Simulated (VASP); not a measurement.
# ZrGe2Pd3 (P4mm) in VASP: single point with PBE

Aim: the single point of ZrGe2Pd3 with PBE.

Program: VASP 6.6.1. These are calculated values, not measurements. Logs are shortened: lines on timing, memory, paths and dates and some standing lists are left out, and cuts for length are marked.

## Step 1: The cell of the first run

It takes space group P4mm (No. 99, tetragonal). The conventional cell has a = 3.127 Å, b = 3.127 Å, c = 10.083 Å, α = 90.00°, β = 90.00°, γ = 90.00°. Zr (site symmetry 4mm) has 5 Ge at 2.91 to 3.56 Å and 5 Pd at 2.98 to 3.19 Å and 4 Zr at 3.13 Å within 3.8 Å. Within 3.4 Å of Ge (site symmetry 4mm) lie 5 Pd at 2.56 to 3.25 Å and 4 Zr at 2.91 Å and 4 Ge at 3.13 Å. Within 3.4 Å of Ge (site symmetry 4mm) lie 9 Pd at 2.61 to 3.33 Å and 4 Ge at 3.13 Å. Pd (site symmetry 4mm) has 5 Ge at 2.61 to 3.25 Å and 9 Pd at 2.95 to 3.13 Å within 3.4 Å. Within 3.6 Å of Pd (site symmetry 4mm) lie 4 Ge at 2.71 Å and 5 Pd at 2.95 to 3.13 Å and 4 Zr at 2.98 Å. Pd (site symmetry 4mm) has 5 Ge at 2.56 to 3.33 Å and 8 Pd at 2.95 to 3.13 Å and 1 Zr at 3.19 Å within 3.4 Å.

## Step 2: Single point, PBE

File POSCAR:

```
ZrGe2Pd3
1.0
    3.1271937293      0.0000000000      0.0000000000
    0.0000000000      3.1271937293      0.0000000000
    0.0000000000      0.0000000000     10.0829208467
Zr Ge Pd
1 2 3
Direct
    0.5000000000      0.5000000000      0.1604234238
    0.0000000000      0.0000000000      0.9728374296
    0.5000000000      0.5000000000      0.5137238230
    0.0000000000      0.0000000000      0.6507347262
    0.0000000000      0.0000000000      0.3583300127
    0.5000000000      0.5000000000      0.8439495448
```

File INCAR.step1:

```
SYSTEM = ZrGe2Pd3
PREC = Accurate ; ENCUT = 410
EDIFF = 1E-6 ; ISMEAR = 0
SIGMA = 0.1 ; LREAL = .FALSE.
LASPH = .TRUE. ; NELM = 120
ALGO = Normal ; ISIF = 2
LWAVE = .FALSE. ; LCHARG = .TRUE.
LMAXMIX = 4 ; GGA = PE
NBANDS = 44 ; GGA_COMPAT = .FALSE.
NEDOS = 2001 ; LORBIT = 11
```

File KPOINTS.step1:

```
Automatic mesh
0
G
  10 10 4
  0 0 0
```

File INCAR.step2:

```
SYSTEM = ZrGe2Pd3
PREC = Accurate ; ENCUT = 410
EDIFF = 1E-6 ; ISMEAR = -5
SIGMA = 0.1 ; LREAL = .FALSE.
LASPH = .TRUE. ; NELM = 120
ALGO = Normal ; ISIF = 2
LWAVE = .FALSE. ; LCHARG = .FALSE.
LMAXMIX = 4 ; GGA = PE
LORBIT = 11 ; NEDOS = 2001
ICHARG = 11 ; GGA_COMPAT = .FALSE.
```

File KPOINTS.step2:

```
Automatic mesh
0
G
  15 15 6
  0 0 0
```

Potentials or basis: VASP PAW PBE potentials, release 64 (Zr_sv, Ge_d, Pd).

Launch:

```sh
cat potpaw_PBE.64/Zr_sv/POTCAR potpaw_PBE.64/Ge_d/POTCAR potpaw_PBE.64/Pd/POTCAR > POTCAR
cp INCAR.step1 INCAR
cp KPOINTS.step1 KPOINTS
mpirun -np 1 vasp_std > vasp.out
cp INCAR.step2 INCAR
cp KPOINTS.step2 KPOINTS
mpirun -np 1 vasp_std > vasp.out
```

OUTCAR:

```text
SYSTEM = ZrGe2Pd3
   PREC = Accurate
   ENCUT = 410
   EDIFF = 1E-6
   ISMEAR = -5
   LREAL = .FALSE.
   LASPH = .TRUE.
   NELM = 120
   ISIF = 2
   GGA = PE
   LORBIT = 11
   ICHARG = 11

 ion  position               nearest neighbor table
   1  0.500  0.500  0.160-   2 2.91   2 2.91   2 2.91   2 2.91   5 2.98   5 2.98   5 2.98   5 2.98
                             6 3.19
   2  0.000  0.000  0.973-   6 2.56   6 2.56   6 2.56   6 2.56   1 2.91   1 2.91   1 2.91   1 2.91

   3  0.500  0.500  0.514-   4 2.61   4 2.61   4 2.61   4 2.61   5 2.71   5 2.71   5 2.71   5 2.71

   4  0.000  0.000  0.651-   3 2.61   3 2.61   3 2.61   3 2.61   6 2.95   6 2.95   6 2.95   6 2.95
                             5 2.95
   5  0.000  0.000  0.358-   3 2.71   3 2.71   3 2.71   3 2.71   4 2.95   1 2.98   1 2.98   1 2.98
                             1 2.98
   6  0.500  0.500  0.844-   2 2.56   2 2.56   2 2.56   2 2.56   4 2.95   4 2.95   4 2.95   4 2.95
                             1 3.19

  LATTYP: Found a simple tetragonal cell.
 ALAT       =     3.1271937293
 C/A-ratio  =     3.2242712539

  Lattice vectors:

 A1 = (   3.1271937293,   0.0000000000,   0.0000000000)
 A2 = (   0.0000000000,   3.1271937293,   0.0000000000)
 A3 = (   0.0000000000,   0.0000000000,  10.0829208467)

Analysis of symmetry for initial positions (statically):
=====================================================================
 Subroutine PRICEL returns:
 Original cell was already a primitive cell.

 Routine SETGRP: Setting up the symmetry group for a
 simple tetragonal supercell.

 Subroutine GETGRP returns: Found  8 space group operations
 (whereof  8 operations were pure point group operations)
 out of a pool of 16 trial point group operations.

The static configuration has the point symmetry C_4v.

Analysis of symmetry for dynamics (positions and initial velocities):
=====================================================================
 Subroutine PRICEL returns:
 Original cell was already a primitive cell.

 Routine SETGRP: Setting up the symmetry group for a
 simple tetragonal supercell.

 Subroutine GETGRP returns: Found  8 space group operations
 (whereof  8 operations were pure point group operations)
 out of a pool of 16 trial point group operations.

The dynamic configuration has the point symmetry C_4v.

 Subroutine INISYM returns: Found  8 space group operations
 (whereof  8 operations are pure point group operations),
 and found     1 'primitive' translations

----------------------------------------------------------------------------------------

                                     Primitive cell

  volume of cell :      98.6043

  direct lattice vectors                    reciprocal lattice vectors
     3.127193729  0.000000000  0.000000000     0.319775520  0.000000000  0.000000000
     0.000000000  3.127193729  0.000000000     0.000000000  0.319775520  0.000000000
     0.000000000  0.000000000 10.082920847     0.000000000  0.000000000  0.099177611

  length of vectors
     3.127193729  3.127193729 10.082920847     0.319775520  0.319775520  0.099177611

  position of ions in fractional coordinates (direct lattice)
     0.500000000  0.500000000  0.160423424
     0.000000000  0.000000000  0.972837430
     0.500000000  0.500000000  0.513723823
     0.000000000  0.000000000  0.650734726
     0.000000000  0.000000000  0.358330013
     0.500000000  0.500000000  0.843949545

  ion indices of the primitive-cell ions
   primitive index   ion index
                 1           1
                 2           2
                 3           3
                 4           4
                 5           5
                 6           6

----------------------------------------------------------------------------------------

 KPOINTS: Automatic mesh

Automatic generation of k-mesh.
 Grid dimensions read from file:
 generate k-points for:   15   15    6

 Generating k-lattice:

  Cartesian coordinates                     Fractional coordinates (reciprocal lattice)
     0.021318368  0.000000000  0.000000000     0.066666667  0.000000000  0.000000000
     0.000000000  0.021318368  0.000000000     0.000000000  0.066666667  0.000000000
     0.000000000  0.000000000  0.016529602     0.000000000  0.000000000  0.166666667

  Length of vectors
     0.021318368  0.021318368  0.016529602

  Shift w.r.t. Gamma in fractional coordinates (k-lattice)
     0.000000000  0.000000000  0.000000000

 TETIRR: Found   2019 inequivalent tetrahedra from     8100

 Subroutine IBZKPT returns following result:
 ===========================================

 Found    144 irreducible k-points:

 Following reciprocal coordinates:
            Coordinates               Weight
  0.000000  0.000000  0.000000      1.000000
  0.066667  0.000000  0.000000      4.000000
  0.133333  0.000000  0.000000      4.000000
  0.200000  0.000000  0.000000      4.000000
  0.266667  0.000000  0.000000      4.000000
  0.333333  0.000000  0.000000      4.000000
[... 16 lines left out ...]
  0.266667  0.200000  0.000000      8.000000
  0.333333  0.200000  0.000000      8.000000
 [... further k-points ...]
   k-points           NKPTS =    144   k-points in BZ     NKDIM =    144   number of bands    NBANDS=     42
   number of dos      NEDOS =   2001   number of ions     NIONS =      6
   total plane-waves  NPLWV =  40320
   dimension x,y,z NGX =    24 NGY =   24 NGZ =   70
   dimension x,y,z NGXF=    48 NGYF=   48 NGZF=  140
   ions per type =               1   2   3
   NGX,Y,Z   is equivalent  to a cutoff of  12.76, 12.76, 11.54 a.u.
   NGXF,Y,Z  is equivalent  to a cutoff of  25.52, 25.52, 23.08 a.u.
 SYSTEM =  ZrGe2Pd3
   PREC   = accura    normal or accurate (medium, high low for compatibility)
   ISTART =      0    job   : 0-new  1-cont  2-samecut
   ICHARG =     11    charge: 1-file 2-atom 10-const
   ISPIN  =      1    spin polarized calculation?
   LNONCOLLINEAR =      F non collinear calculations
   LSORBIT =      F    spin-orbit coupling
   LASPH  =      T    aspherical Exc in radial PAW
   ENCUT  =  410.0 eV  30.13 Ry    5.49 a.u.   5.16  5.16 16.65*2*pi/ulx,y,z
   NELM   =    120;   NELMIN=  2; NELMDL=  0     # of ELM steps
   EDIFF  = 0.1E-05   stopping-criterion for ELM
   LREAL  =      F    real-space projection
   EDIFFG = 0.1E-04   stopping-criterion for IOM
   NSW    =      0    number of steps for IOM
   IBRION =     -1    ionic relax: 0-MD 1-quasi-New 2-CG
   NFREE  =      0    steps in history (QN), initial steepest desc. (CG)
   ISIF   =      2    stress and relaxation
   ISYM   =      2    0-nonsym 1-usesym 2-fastsym
   POTIM  = 0.5000    time-step for ionic-motion
   TEBEG  =    0.0;   TEEND  =   0.0 temperature during run
   PSTRESS=    0.0 pullay stress
   NELECT =      70.0000    total number of electrons
   NUPDOWN=      -1.0000    fix difference up-down
   EMIN   =  10.00;   EMAX   =-10.00  energy-range for DOS
   EFERMI =   0.00;   METHOD = LEGACY
   ISMEAR =    -5;   SIGMA  =   0.10  broadening in eV -4-tet -1-fermi 0-gaus
   EFERMI_NEDOS =   21; number of points for ismear=-14 and -15
   IALGO  =     38    algorithm
   IMIX   =      4    mixing-type and parameters
     AMIX     =   0.40;   BMIX     =  1.00
     AMIX_MAG =   1.60;   BMIX_MAG =  1.00
  volume/ion in A,a.u.               =      16.43       110.90
  Fermi-wavevector in a.u.,A,eV,Ry     =   1.460412  2.759779 29.018568  2.132805
  Thomas-Fermi vector in A             =   2.576865
   LORBIT       =     11    0 simple, 1 ext, 2 COOP (PROOUT), +10 PAW based schemes
   GGA     = PE    functional components
   LHFCALC =     F    Hartree Fock is set to
   AEXX    =    0.0000 exact exchange contribution
   IVDW    =     0    specifies the selected vdW correction
   LEPSILON=     F    determine dielectric tensor
   LRPA    =     F    only Hartree local field effects (RPA)
 non-spin polarized calculation
 Fermi weights with tetrahedron method with Bloechl corrections
  energy-cutoff  :      410.00
  volume of cell :       98.60
 maximum number of plane-waves:      1897
 NGX is ok and might be reduce to    24

 number of electron      70.0000033 magnetization

 Free energy of the ion-electron system (eV)
  ---------------------------------------------------
  ext. energy  EPLUGINS =         0.00000000
  ---------------------------------------------------
  free energy    TOTEN  =       -35.94806474 eV

  energy without entropy =      -35.94806474  energy(sigma->0) =      -35.94806474

 E-fermi :   9.5703     XC(G=0): -12.4011

 val. band max:        9.5995409460   @ k =   0.0667   0.0000   0.5000
 cond. band min:       9.5147802071   @ k =   0.4000   0.2000   0.0000
 fundamental gap:     -0.0847607389
 Fermi energy:         9.5703010802

 k-point     1 :       0.0000    0.0000    0.0000
  band No.  band energies     occupation
      1     -39.2890      2.00000
      2     -17.4280      2.00000
      3     -16.9984      2.00000
      4     -16.9984      2.00000
      5     -15.3708      2.00000
      6     -15.3166      2.00000
[... 34 lines left out ...]
     41      13.3479      0.00000
     42      13.8623      0.00000

 k-point     2 :       0.0667    0.0000    0.0000
  band No.  band energies     occupation
      1     -39.2863      2.00000
      2     -17.4244      2.00000
      3     -17.0282      2.00000
      4     -16.9957      2.00000
      5     -15.3686      2.00000
      6     -15.3174      2.00000
[... 34 lines left out ...]
     41      13.3671      0.00000
     42      13.8993      0.00000

 k-point     3 :       0.1333    0.0000    0.0000
  band No.  band energies     occupation
      1     -39.2786      2.00000
      2     -17.4143      2.00000
      3     -17.1117      2.00000
      4     -16.9882      2.00000
      5     -15.3631      2.00000
      6     -15.3198      2.00000
[... 34 lines left out ...]
     41      13.4604      0.00000
     42      14.1394      0.00000

 k-point     4 :       0.2000    0.0000    0.0000
  band No.  band energies     occupation
      1     -39.2672      2.00000
      2     -17.3995      2.00000
      3     -17.2328      2.00000
      4     -16.9772      2.00000
      5     -15.3559      2.00000
      6     -15.3232      2.00000
[... 844 lines left out ...]
     41      12.5026      0.00000
     42      13.3655      0.00000

 k-point    23 :       0.2667    0.2000    0.0000
  band No.  band energies     occupation
      1     -39.2326      2.00000
      2     -17.3572      2.00000
      3     -17.3408      2.00000
      4     -17.1926      2.00000
      5     -15.3349      2.00000
      6     -15.3282      2.00000
[... 34 lines left out ...]
     41      12.8595      0.00000
     42      13.2897      0.00000

 k-point    24 :       0.3333    0.2000    0.0000
  band No.  band energies     occupation
      1     -39.2201      2.00000
      2     -17.4684      2.00000
      3     -17.3392      2.00000
      4     -17.1785      2.00000
      5     -15.3390      2.00000
      6     -15.3214      2.00000
[... 34 lines left out ...]
     41      13.1105      0.00000
     42      13.3233      0.00000

 [... further k-points ...]
[... 5 lines left out ...]
  --------------------------------------------------------------------------------------
  -------------------------------------------------------------------------------------
  Total        0.3445700      0.3445700      0.1089333      0.0000000      0.0000000      0.0000000
  in kB        5.5987630      5.5987630      1.7700090      0.0000000      0.0000000      0.0000000
  external PRESSURE =       4.3225116 kB  Pullay stress =       0.0000000 kB

 VOLUME and BASIS-vectors are now :
 -----------------------------------------------------------------------------
  energy-cutoff  :      410.00
  volume of cell :       98.60
      direct lattice vectors                 reciprocal lattice vectors
     3.127193729  0.000000000  0.000000000     0.319775520  0.000000000  0.000000000
     0.000000000  3.127193729  0.000000000     0.000000000  0.319775520  0.000000000
     0.000000000  0.000000000 10.082920847     0.000000000  0.000000000  0.099177611

 POSITION                                       TOTAL-FORCE (eV/Angst)
 -----------------------------------------------------------------------------------
      1.56360      1.56360      1.61754        -0.000000     -0.000000      0.001990
      0.00000      0.00000      9.80904        -0.000000     -0.000000      0.016342
      1.56360      1.56360      5.17984        -0.000000      0.000000     -0.021631
      0.00000      0.00000      6.56131         0.000000      0.000000      0.015858
      0.00000      0.00000      3.61301        -0.000000     -0.000000      0.013477
      1.56360      1.56360      8.50948         0.000000     -0.000000     -0.026037
 -----------------------------------------------------------------------------------
    total drift:                                0.000000     -0.000000      0.011672

  FREE ENERGIE OF THE ION-ELECTRON SYSTEM (eV)
  ---------------------------------------------------
  free  energy   TOTEN  =       -35.9480647418 eV

  energy  without entropy=      -35.9480647418  energy(sigma->0) =      -35.94806474

 total charge

# of ion       s       p       d       tot
------------------------------------------
    1        2.179   5.966   1.657   9.802
    2        1.111   1.195  10.068  12.374
    3        1.145   1.051  10.076  12.272
    4        0.434   0.441   8.604   9.479
    5        0.510   0.459   8.539   9.508
    6        0.442   0.484   8.586   9.511
--------------------------------------------------
tot          5.822   9.596  47.529  62.946
```

Wall time 9.3 min (1 thread of Oxide Virtual Turin-like, shared host); peak memory 0.43 GiB.

Results:

| Item | Value |
| --- | --- |
| Valence electrons inside the program's atomic spheres | Zr 9.80; Ge 12.37, 12.27; Pd 9.48, 9.51 (each value once) |
